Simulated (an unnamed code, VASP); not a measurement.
## PtSe: VASP beside the unnamed code

Contents of POSCAR:

```
PtSe
1.0
    0.0000000000      3.0374472300      3.0374472300
    3.0374472300      0.0000000000      3.0374472300
    3.0374472300      3.0374472300      0.0000000000
Pt Se
1 1
Direct
    0.0000000000      0.0000000000      0.0000000000
    0.2500000000      0.2500000000      0.2500000000
```

File INCAR.step1:

```
SYSTEM = PtSe
ALGO = Normal ; EDIFF = 1E-4
ENCUT = 600 ; GGA = PE
ISMEAR = -1 ; LASPH = .True.
LCHARG = .False. ; LREAL = .False.
LWAVE = .True. ; NELM = 80
PREC = Accurate ; SIGMA = 0.05
```

Contents of INCAR.step2:

```
SYSTEM = PtSe
ALGO = Normal ; EDIFF = 1E-6
EDIFFG = -0.01 ; ENCUT = 600
IBRION = 2 ; ISIF = 3
ISMEAR = -1 ; ISTART = 1
IVDW = 13 ; LASPH = .True.
LCHARG = .False. ; LMIXTAU = .True.
LREAL = .False. ; LWAVE = .False.
METAGGA = R2SCAN ; NELM = 80
NSW = 60 ; PREC = Accurate
SIGMA = 0.05 ; VDW_A1 = 0.51559235
VDW_A2 = 5.77342911 ; VDW_S6 = 1.0
VDW_S8 = 0.6018749
```

Contents of KPOINTS:

```
k-points
0
Gamma
  8 8 8
  0 0 0
```

File input.yaml:

```yaml
crystal:
  lattice:
    - [0.0, 3.03744723, 3.03744723]
    - [3.03744723, 0.0, 3.03744723]
    - [3.03744723, 3.03744723, 0.0]
  atoms:
    - { symbol: Pt, position: [0.0, 0.0, 0.0] }
    - { symbol: Se, position: [0.25, 0.25, 0.25] }
hamiltonian:
  xc: r2scan
  pseudopotentials: { kind: paw }
  dispersion: d4
kpoints:
  mp_grid: { grid: [8, 8, 8] }
scf:
  occupations: { method: fermi_dirac, width: 0.05 }
output:
  forces: true
  stress: true
  eigenvalues: true
  write_density: true
  write_potential: true
  elf: true
  volumetric_format: npy
relax:
  f_tol: 0.01
  max_steps: 40
  cell: { stress_tol: 0.05 }
```

Alike in both runs: task relaxation of cell and atoms; functional r2SCAN; dispersion D4; k mesh 8 × 8 × 8; occupations fermi-dirac, width 0.05 eV; no spin polarisation.

|  | VASP | unnamed code |
| --- | --- | --- |
| version | VASP 6.6.1 | unnamed code |
| potentials or method | VASP PAW PBE potentials, release 64 (Pt, Se) | unnamed-code PAW |
| plane-wave cutoff (eV) | 600 | 500 |
| valence electrons in the cell | 16 | 34 |

The unnamed code gave:

| Quantity | Value |
| --- | --- |
| gap on the k mesh at the Fermi level, each at its own relaxed structure (eV) | none |
| relaxed volume (Å³/atom) | 22.24 |
| relaxed cell length with the largest relative difference (Å) | 3.977 |

Question: What did VASP give for the same quantities?

Answer: gap on the k mesh at the Fermi level, each at its own relaxed structure (eV): none; relaxed volume (Å³/atom): 22.25; relaxed cell length with the largest relative difference (Å): 3.978.

VASP's potentials were made for PBE, not for r2SCAN. A gap of «none» marks a metal or a gap that the smearing closes. VASP's potentials hold 16 valence electrons a cell and the unnamed code's 34, so a difference there can come from the potentials and not from the codes.

Neither program's run includes spin-orbit coupling. Noted on VASP's run: the volume moved by over 15 %. Noted on the unnamed code's run: the volume moved by over 15 %; the plane-wave basis is chosen anew once the cell has moved, so the energies of steps on either side of that aren't comparable.

Time and hardware:

|  | VASP | unnamed code |
| --- | --- | --- |
| wall time | not given | 25 s |
| run on | 1 core | 2 threads |
| processor | Intel Xeon 6975P-C (Granite Rapids) | Arm Neoverse V2 |
| launch command | `mpirun -np 1 vasp_std > vasp.out` | `dft run input.yaml --threads 2 --pin off --max-ram 5632MiB --backend cpu --events-out ev --progress --plain --runs-dir out` |

Each run was timed once on a shared host, so it is rough. The unnamed code's time covers its whole relaxation, of 6 steps. The unnamed code was a development build. These times show the scale of the cost.
